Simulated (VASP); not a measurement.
# H2C18O in VASP: a series of runs

The runs below take H2C18O through single point, with LDA.

Program: VASP 6.6.1. These are calculated values, not measurements. Logs are shortened: lines on timing, memory, paths and dates and some standing lists are left out, and cuts for length are marked.

## Step 1: The cell of the first run

The cell holds a slab with vacuum, 21 atoms: a = 7.398 Å, b = 7.398 Å, c = 13.000 Å, α = 90.00°, β = 90.00°, γ = 120.00°.

## Step 2: Single point, LDA

The input, INCAR:

```
PREC = Accurate ; ENCUT = 1000
EDIFF = 1E-6 ; ISMEAR = 0
SIGMA = 0.05 ; LREAL = Auto
LASPH = True ; NELM = 120
ALGO = Normal ; ISIF = 2
LWAVE = False ; LCHARG = False
NBANDS = 56 ; GGA_COMPAT = False
NELMDL = -8
```

The input, KPOINTS:

```
regular mesh
0
Gamma
  2 2 1
```

The input, POSCAR:

```
H2C18O
1.0
    7.3980000000      0.0000000000      0.0000000000
   -3.6990000000      6.4068560000      0.0000000000
    0.0000000000      0.0000000000     13.0000000000
C O H
18 1 2
Direct
    0.0086609316      0.0102004790      0.0612472308
    0.2291159895      0.1204236524      0.0610425385
    0.0063594430      0.3431300782      0.0611566923
    0.2311930631      0.4553723386      0.0608619231
    0.0082477235      0.6786554903      0.0612851538
    0.2293935496      0.7893686076      0.0614040769
    0.3396839923      0.0098586577      0.0612723077
    0.5646407217      0.1223092887      0.0612945385
    0.3415081104      0.3452081645      0.0606388462
    0.5627106799      0.4557876750      0.0607570769
    0.3417610420      0.6766851011      0.0613331538
    0.5625438110      0.7871411500      0.0614270000
    0.6750150758      0.0121950610      0.0614357692
    0.8961826244      0.1226593824      0.0612790000
    0.6752693490      0.3434478627      0.0611045385
    0.8957815028      0.4536889857      0.0612250769
    0.6731569981      0.6763950992      0.0610785385
    0.8981083509      0.7890398973      0.0612600769
    0.4331598543      0.5472829419      0.2934758462
    0.4505250317      0.6257278141      0.2304530000
    0.5695074817      0.5627332657      0.3061216923
```

Potentials or basis: VASP PAW LDA potentials, release 64 (C_h, O_h, H_h).

The run is started by

```
> cat potpaw_LDA.64/C_h/POTCAR potpaw_LDA.64/O_h/POTCAR potpaw_LDA.64/H_h/POTCAR > POTCAR
> mpirun -np 1 vasp_std > vasp.out
```

OUTCAR:

```text
PREC = Accurate
   ENCUT = 1000
   EDIFF = 1E-6
   ISMEAR = 0
   LREAL = Auto
   LASPH = True
   NELM = 120
   ISIF = 2
   NELMDL = -8

 ion  position               nearest neighbor table
   1  0.009  0.010  0.061-   2 1.41  18 1.42  14 1.44
   2  0.229  0.120  0.061-   1 1.41   7 1.42   9 1.44
   3  0.006  0.343  0.061-  14 1.41  16 1.42   4 1.44
   4  0.231  0.455  0.061-   9 1.41  11 1.42   3 1.44
   5  0.008  0.679  0.061-  18 1.41   6 1.42  16 1.44
   6  0.229  0.789  0.061-   7 1.41   5 1.42  11 1.44
[... 10 lines left out ...]
  17  0.673  0.676  0.061-  10 1.41  12 1.42  18 1.44
  18  0.898  0.789  0.061-   5 1.41   1 1.42  17 1.44
  19  0.433  0.547  0.293-  21 0.97  20 0.97
  20  0.451  0.626  0.230-  19 0.97
  21  0.570  0.563  0.306-  19 0.97

  LATTYP: Found a hexagonal cell.
 ALAT       =     7.3980000000
 C/A-ratio  =     1.7572316842

  Lattice vectors:

 A1 = (   7.3980000000,   0.0000000000,   0.0000000000)
 A2 = (  -3.6990000000,   6.4068560000,   0.0000000000)
 A3 = (   0.0000000000,   0.0000000000,  13.0000000000)

Analysis of symmetry for initial positions (statically):
=====================================================================
 Subroutine PRICEL returns:
 Original cell was already a primitive cell.

 Routine SETGRP: Setting up the symmetry group for a
 hexagonal supercell.

 Subroutine GETGRP returns: Found  1 space group operations
 (whereof  1 operations were pure point group operations)
 out of a pool of 24 trial point group operations.

The static configuration has the point symmetry C_1 .

Analysis of symmetry for dynamics (positions and initial velocities):
=====================================================================
 Subroutine PRICEL returns:
 Original cell was already a primitive cell.

 Routine SETGRP: Setting up the symmetry group for a
 hexagonal supercell.

 Subroutine GETGRP returns: Found  1 space group operations
 (whereof  1 operations were pure point group operations)
 out of a pool of 24 trial point group operations.

The dynamic configuration has the point symmetry C_1 .

 Subroutine INISYM returns: Found  1 space group operations
 (whereof  1 operations are pure point group operations),
 and found     1 'primitive' translations

----------------------------------------------------------------------------------------

                                     Primitive cell

  volume of cell :     616.1730

  direct lattice vectors                    reciprocal lattice vectors
     7.398000000  0.000000000  0.000000000     0.135171668  0.078041398  0.000000000
    -3.699000000  6.406856000  0.000000000     0.000000000  0.156082796  0.000000000
     0.000000000  0.000000000 13.000000000     0.000000000  0.000000000  0.076923077

  length of vectors
     7.398000000  7.398000054 13.000000000     0.156082797  0.156082796  0.076923077

  position of ions in fractional coordinates (direct lattice)
     0.008660932  0.010200479  0.061247231
     0.229115990  0.120423652  0.061042538
     0.006359443  0.343130078  0.061156692
     0.231193063  0.455372339  0.060861923
     0.008247723  0.678655490  0.061285154
     0.229393550  0.789368608  0.061404077
[... 13 lines left out ...]
     0.450525032  0.625727814  0.230453000
     0.569507482  0.562733266  0.306121692

  ion indices of the primitive-cell ions
   primitive index   ion index
                 1           1
                 2           2
                 3           3
                 4           4
                 5           5
                 6           6
[... 13 lines left out ...]
                20          20
                21          21

----------------------------------------------------------------------------------------

 KPOINTS: regular mesh

Automatic generation of k-mesh.
 Grid dimensions read from file:
 generate k-points for:    2    2    1

 Generating k-lattice:

  Cartesian coordinates                     Fractional coordinates (reciprocal lattice)
     0.067585834  0.039020699  0.000000000     0.500000000 -0.000000000  0.000000000
     0.000000000  0.078041398  0.000000000     0.000000000  0.500000000  0.000000000
     0.000000000  0.000000000  0.076923077     0.000000000  0.000000000  1.000000000

  Length of vectors
     0.078041399  0.078041398  0.076923077

  Shift w.r.t. Gamma in fractional coordinates (k-lattice)
     0.000000000  0.000000000  0.000000000

 Subroutine IBZKPT returns following result:
 ===========================================

 Found      4 irreducible k-points:

 Following reciprocal coordinates:
            Coordinates               Weight
  0.000000  0.000000  0.000000      1.000000
  0.500000  0.000000  0.000000      1.000000
  0.000000  0.500000  0.000000      1.000000
  0.500000  0.500000  0.000000      1.000000
   k-points           NKPTS =      4   k-points in BZ     NKDIM =      4   number of bands    NBANDS=     56
   number of dos      NEDOS =    301   number of ions     NIONS =     21
   total plane-waves  NPLWV = 896000
   dimension x,y,z NGX =    80 NGY =   80 NGZ =  140
   dimension x,y,z NGXF=   160 NGYF=  160 NGZF=  280
   ions per type =              18   1   2
   NGX,Y,Z   is equivalent  to a cutoff of  17.98, 17.98, 17.90 a.u.
   NGXF,Y,Z  is equivalent  to a cutoff of  35.95, 35.95, 35.81 a.u.
 SYSTEM =  unknown system
   PREC   = accura    normal or accurate (medium, high low for compatibility)
   ISTART =      0    job   : 0-new  1-cont  2-samecut
   ICHARG =      2    charge: 1-file 2-atom 10-const
   ISPIN  =      1    spin polarized calculation?
   LNONCOLLINEAR =      F non collinear calculations
   LSORBIT =      F    spin-orbit coupling
   LASPH  =      T    aspherical Exc in radial PAW
   ENCUT  = 1000.0 eV  73.50 Ry    8.57 a.u.  19.08 19.08 33.52*2*pi/ulx,y,z
   NELM   =    120;   NELMIN=  2; NELMDL= -8     # of ELM steps
   EDIFF  = 0.1E-05   stopping-criterion for ELM
   LREAL  =      T    real-space projection
   EDIFFG = 0.1E-04   stopping-criterion for IOM
   NSW    =      0    number of steps for IOM
   IBRION =     -1    ionic relax: 0-MD 1-quasi-New 2-CG
   NFREE  =      0    steps in history (QN), initial steepest desc. (CG)
   ISIF   =      2    stress and relaxation
   ISYM   =      2    0-nonsym 1-usesym 2-fastsym
   POTIM  = 0.5000    time-step for ionic-motion
   TEBEG  =    0.0;   TEEND  =   0.0 temperature during run
   PSTRESS=    0.0 pullay stress
   NELECT =      80.0000    total number of electrons
   NUPDOWN=      -1.0000    fix difference up-down
   EMIN   =  10.00;   EMAX   =-10.00  energy-range for DOS
   EFERMI =   0.00;   METHOD = LEGACY
   ISMEAR =     0;   SIGMA  =   0.05  broadening in eV -4-tet -1-fermi 0-gaus
   EFERMI_NEDOS =   21; number of points for ismear=-14 and -15
   IALGO  =     38    algorithm
   IMIX   =      4    mixing-type and parameters
     AMIX     =   0.40;   BMIX     =  1.00
     AMIX_MAG =   1.60;   BMIX_MAG =  1.00
  volume/ion in A,a.u.               =      29.34       198.01
  Fermi-wavevector in a.u.,A,eV,Ry     =   0.828967  1.566521  9.349739  0.687186
  Thomas-Fermi vector in A             =   1.941434
   LORBIT       =      0    0 simple, 1 ext, 2 COOP (PROOUT), +10 PAW based schemes
   GGA     = CA    functional components
   LHFCALC =     F    Hartree Fock is set to
   AEXX    =    0.0000 exact exchange contribution
   IVDW    =     0    specifies the selected vdW correction
   LEPSILON=     F    determine dielectric tensor
   LRPA    =     F    only Hartree local field effects (RPA)
 non-spin polarized calculation
 Gauss-broadening in eV      SIGMA  =   0.05
  energy-cutoff  :     1000.00
  volume of cell :      616.17
 maximum number of plane-waves:     44250
 NGX is ok and might be reduce to    80

 number of electron      79.9999998 magnetization

 Free energy of the ion-electron system (eV)
  ---------------------------------------------------
  ext. energy  EPLUGINS =         0.00000000
  ---------------------------------------------------
  free energy    TOTEN  =      -196.29463818 eV

  energy without entropy =     -196.29443604  energy(sigma->0) =     -196.29453711

 E-fermi :  -2.0927     XC(G=0):  -3.8465

 val. band max:       -2.1986333135   @ k =   0.0000   0.0000   0.0000
 cond. band min:      -1.9844110056   @ k =   0.0000   0.0000   0.0000
 fundamental gap:      0.2142223079
 Fermi energy:        -2.0926565576

 k-point     1 :       0.0000    0.0000    0.0000
  band No.  band energies     occupation
      1     -22.2137      2.00000
      2     -21.3829      2.00000
      3     -18.9271      2.00000
      4     -18.8924      2.00000
      5     -18.7945      2.00000
      6     -18.7793      2.00000
[... 44 lines left out ...]
     51       3.3008      0.00000
     52       4.3026      0.00000

 k-point     2 :       0.5000    0.0000    0.0000
  band No.  band energies     occupation
      1     -22.2125      2.00000
      2     -20.7455      2.00000
      3     -20.7267      2.00000
      4     -19.4987      2.00000
      5     -19.4068      2.00000
      6     -17.0190      2.00000
[... 44 lines left out ...]
     51       3.9388      0.00000
     52       4.1344      0.00000

 k-point     3 :       0.0000    0.5000    0.0000
  band No.  band energies     occupation
      1     -22.2125      2.00000
      2     -20.7505      2.00000
      3     -20.7216      2.00000
      4     -19.4999      2.00000
      5     -19.4058      2.00000
      6     -17.0244      2.00000
[... 44 lines left out ...]
     51       3.9842      0.00000
     52       4.1128      0.00000

 k-point     4 :       0.5000    0.5000    0.0000
  band No.  band energies     occupation
      1     -22.2124      2.00000
      2     -20.7449      2.00000
      3     -20.7275      2.00000
      4     -19.5008      2.00000
      5     -19.4044      2.00000
      6     -17.0248      2.00000
[... 44 lines left out ...]
     51       4.0608      0.00000
     52       4.1863      0.00000
 [bands above 52 left out]

------------------------ aborting loop because EDIFF is reached ----------------------------------------

  FORCE on cell =-STRESS in cart. coord.  units (eV):
  Direction    XX          YY          ZZ          XY          YZ          ZX
  --------------------------------------------------------------------------------------
  -------------------------------------------------------------------------------------
  Total       -9.2227117     -9.2564824     -0.0306686      0.0034164      0.0163667     -0.0005990
  in kB      -23.9809605    -24.0687713     -0.0797447      0.0088833      0.0425569     -0.0015575
  external PRESSURE =     -16.0431588 kB  Pullay stress =       0.0000000 kB

 VOLUME and BASIS-vectors are now :
 -----------------------------------------------------------------------------
  energy-cutoff  :     1000.00
  volume of cell :      616.17
      direct lattice vectors                 reciprocal lattice vectors
     7.398000000  0.000000000  0.000000000     0.135171668  0.078041398  0.000000000
    -3.699000000  6.406856000  0.000000000     0.000000000  0.156082796  0.000000000
     0.000000000  0.000000000 13.000000000     0.000000000  0.000000000  0.076923077

 POSITION                                       TOTAL-FORCE (eV/Angst)
 -----------------------------------------------------------------------------------
      0.02634      0.06535      0.79621        -0.002877      0.000346     -0.000365
      1.24955      0.77154      0.79355         0.000683      0.003042     -0.000875
     -1.22219      2.19839      0.79504         0.003186      0.001112     -0.000839
      0.02594      2.91750      0.79121        -0.002932     -0.002511     -0.000988
     -2.44933      4.34805      0.79671         0.000770     -0.004173     -0.001078
     -1.22282      5.05737      0.79825         0.003129     -0.003397     -0.000378
[... 13 lines left out ...]
      1.01842      4.00895      2.99589        -0.015964      0.054005     -0.056039
      2.13167      3.60535      3.97958         0.060581      0.009391      0.029645
 -----------------------------------------------------------------------------------
    total drift:                                0.000103      0.001425     -0.000225

  FREE ENERGIE OF THE ION-ELECTRON SYSTEM (eV)
  ---------------------------------------------------
  free  energy   TOTEN  =      -196.2946381794 eV

  energy  without entropy=     -196.2944360355  energy(sigma->0) =     -196.29453711
```

Run time: 21 min. Hardware: 1 thread of Intel Xeon Platinum 8259CL at 2.50GHz (Skylake/Cascade Lake), shared host; peak memory 1.2 GiB.

Results:

| Quantity | Value |
| --- | --- |
| Free energy | -196.2946 eV |
| Largest force | 0.079 eV/Å |
| Band gap on the k mesh | 0.21 eV |

Forces on the atoms (eV/Å):
```
C   -0.003  0.000  0.000
C    0.001  0.003 -0.001
C    0.003  0.001 -0.001
C   -0.003 -0.003 -0.001
C    0.001 -0.004 -0.001
C    0.003 -0.003  0.000
C    0.003  0.001 -0.001
C   -0.003 -0.003 -0.001
C    0.001 -0.004 -0.001
C    0.003 -0.004 -0.001
C   -0.003  0.000  0.000
C    0.001  0.002  0.000
C    0.001 -0.005  0.000
C    0.003 -0.003  0.000
C   -0.003  0.001 -0.001
C    0.001  0.003 -0.001
C    0.004  0.001  0.000
C   -0.003 -0.003  0.000
O   -0.052 -0.044  0.038
H   -0.016  0.054 -0.056
H    0.061  0.009  0.030
```

Levels at points of the mesh, in eV from the valence-band top:
```tsv
k point	band 38	band 39	band 40	band 41	band 42	band 43
(0.00, 0.00, 0.00)	-2.30	-0.01	0.00	0.21	0.22	3.36
(0.50, 0.00, 0.00)	-2.52	-2.26	-2.19	1.73	2.55	2.57
(0.00, 0.50, 0.00)	-2.51	-2.32	-2.13	1.73	2.54	2.58
(0.50, 0.50, 0.00)	-2.51	-2.29	-2.17	1.73	2.55	2.58
```

Caveat: the k points lie up to 0.49 Å⁻¹ apart; there is no dipole correction, which matters where the two faces differ.

## Step 3: Single point, LDA

The input, INCAR:

```
SYSTEM = H2C18O
  ALGO = Normal
  EDIFF = 1E-6
  ENCUT = 1000
  GGA = CA
  GGA_COMPAT = .FALSE.
  ISIF = 2
  ISMEAR = 0
  LASPH = .TRUE.
  LCHARG = .FALSE.
  LREAL = Auto
  LWAVE = .FALSE.
  NBANDS = 56
  NELM = 120
  NELMDL = -8
  PREC = Accurate
  SIGMA = 0.05
```

The input, KPOINTS:

```
k-points
0
G
  2 2 1
  0 0 0
```

The input, POSCAR:

```
H2C18O
1.0
    7.3980000000      0.0000000000      0.0000000000
   -3.6990000000      6.4068560000      0.0000000000
    0.0000000000      0.0000000000     13.0000000000
C O H
18 1 2
Direct
    0.0007246546      0.0116198959      0.0707290000
    0.2235765752      0.1228933505      0.0671390000
    0.0028445069      0.3446909061      0.0720153077
    0.2230476324      0.4549044024      0.0695019231
    0.0002008572      0.6763698138      0.0708640769
    0.2242123391      0.7884906419      0.0672932308
    0.3358717331      0.0112719874      0.0655369231
    0.5556659702      0.1210234786      0.0651777692
    0.3339138607      0.3425279107      0.0650920769
    0.5582218885      0.4547049286      0.0638970000
    0.3347265911      0.6794034391      0.0652067692
    0.5576075752      0.7909483216      0.0639760769
    0.6672047902      0.0099491857      0.0661514615
    0.8912583553      0.1218678865      0.0705731538
    0.6678600136      0.3449395460      0.0663996154
    0.8908995988      0.4566475351      0.0707482308
    0.6692852421      0.6781582105      0.0675790000
    0.8885680390      0.7876218851      0.0709944615
    0.5167331745      0.6136404502      0.2483173077
    0.3908497874      0.5353838138      0.2048793846
    0.5810327981      0.5270185564      0.2521592308
```

Potentials or basis: VASP PAW LDA potentials, release 64 (C_h, O_h, H_h).

The run is started by

```
> cat potpaw_LDA.64/C_h/POTCAR potpaw_LDA.64/O_h/POTCAR potpaw_LDA.64/H_h/POTCAR > POTCAR
> mpirun -np 1 vasp_std > vasp.out
```

Wall time 19 min (1 thread of AMD EPYC 7R43 (Zen 3), shared host); peak memory 1.2 GiB.

Results (log left out):

- Free energy: -195.9448 eV
- Largest force: 0.818 eV/Å
- Band gap on the k mesh: 0.19 eV

Forces on the atoms (eV/Å):
```
C   -0.012  0.026 -0.088
C    0.006  0.035  0.035
C    0.013  0.007 -0.183
C   -0.065 -0.036 -0.374
C    0.011 -0.023 -0.089
C    0.034 -0.008  0.033
C    0.010  0.006  0.058
C   -0.008 -0.006  0.062
C   -0.044  0.012  0.017
C    0.018  0.045 -0.014
C   -0.013 -0.039  0.012
C    0.042 -0.006 -0.002
C   -0.005 -0.029  0.028
C    0.023 -0.019 -0.076
C   -0.025  0.014  0.027
C   -0.008  0.032 -0.078
C    0.090  0.051 -0.490
C   -0.001 -0.002 -0.233
O   -0.458 -0.180  0.638
H    0.470  0.203  0.638
H   -0.076 -0.084  0.077
```

Levels at points of the mesh, in eV from the valence-band top:
| k point | band 38 | band 39 | band 40 | band 41 | band 42 | band 43 |
| --- | --- | --- | --- | --- | --- | --- |
| (0.00, 0.00, 0.00) | -2.18 | -0.03 | 0.00 | 0.19 | 0.25 | 3.37 |
| (0.50, 0.00, 0.00) | -2.48 | -2.32 | -1.73 | 1.72 | 2.50 | 2.58 |
| (0.00, 0.50, 0.00) | -2.45 | -2.28 | -1.74 | 1.73 | 2.51 | 2.55 |
| (0.50, 0.50, 0.00) | -2.48 | -2.24 | -1.81 | 1.72 | 2.52 | 2.54 |

Caveat: the k points lie up to 0.49 Å⁻¹ apart; there is no dipole correction, which matters where the two faces differ.

(Part 1 of 2 ends here.)
